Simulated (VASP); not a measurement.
The system is Si2Mo.

```
Mo Si
1.0
    -1.60000    1.60000    3.93050
     1.60000   -1.60000    3.93050
     1.60000    1.60000   -3.93050
Mo Si
1 2
Direct
  0.00000 0.00000 0.00000
  0.66700 0.66700 0.00000
  0.33300 0.33300 0.00000
```

```yaml
Program: VASP 6.6.1
Task: relaxation of cell and atoms
Functional: PBE
Dispersion: D3(BJ)
Potentials_or_basis: VASP PAW PBE potentials, release 64 (Mo_sv, Si)
Cutoff: 600 eV
k_mesh: 12 × 12 × 12
Occupations: fermi-dirac, width 0.05 eV
Spin: no spin polarisation
```

At the start: pressure -4.7 GPa; volume 13.42 Å³/atom.

Question: How do energy, volume and symmetry change on relaxing?

Answer: Over 9 steps the energy falls by 5.5 meV/atom and the volume is 13.14 Å³/atom (-2.1 %); space group I4/mmm (No. 139, to 0.1 Å) before and after.

Step by step:
| step | energy change (eV) | largest force (eV/Å) | pressure (GPa) | volume (Å³) |
| --- | --- | --- | --- | --- |
| 1 | 0.0000 | 0.2769 | -4.75 | 40.25 |
| 2 | 0.0239 | 0.1098 | 9.14 | 37.98 |
| 3 | -0.0154 | 0.1426 | 0.21 | 39.35 |
| 4 | -0.0154 | 0.1395 | 0.28 | 39.33 |
| 5 | -0.0164 | 0.0151 | 0.12 | 39.38 |
| 6 | -0.0165 | 0.0008 | 0.10 | 39.39 |
| 7 | -0.0165 | 0.0038 | 0.09 | 39.39 |
| 8 | -0.0165 | 0.0001 | -0.12 | 39.43 |
| 9 | -0.0165 | 0.0017 | -0.03 | 39.41 |

Final structure:
```
Mo Si
1.0
    -1.58955    1.58955    3.89922
     1.58955   -1.58955    3.89922
     1.58955    1.58955   -3.89922
Mo Si
1 2
Direct
  0.00000 0.00000 0.00000
  0.66542 0.66542 0.00000
  0.33458 0.33458 0.00000
```

Cost: the PBE+D3(BJ) cell relaxation behind this (3 atoms in its input) needed 4.9 min of wall time on one MPI rank of Intel Xeon 6975P-C (Granite Rapids). Launch command: `mpirun -np 1 vasp_std > vasp.out`. The host was shared with other jobs, which can slow a run.
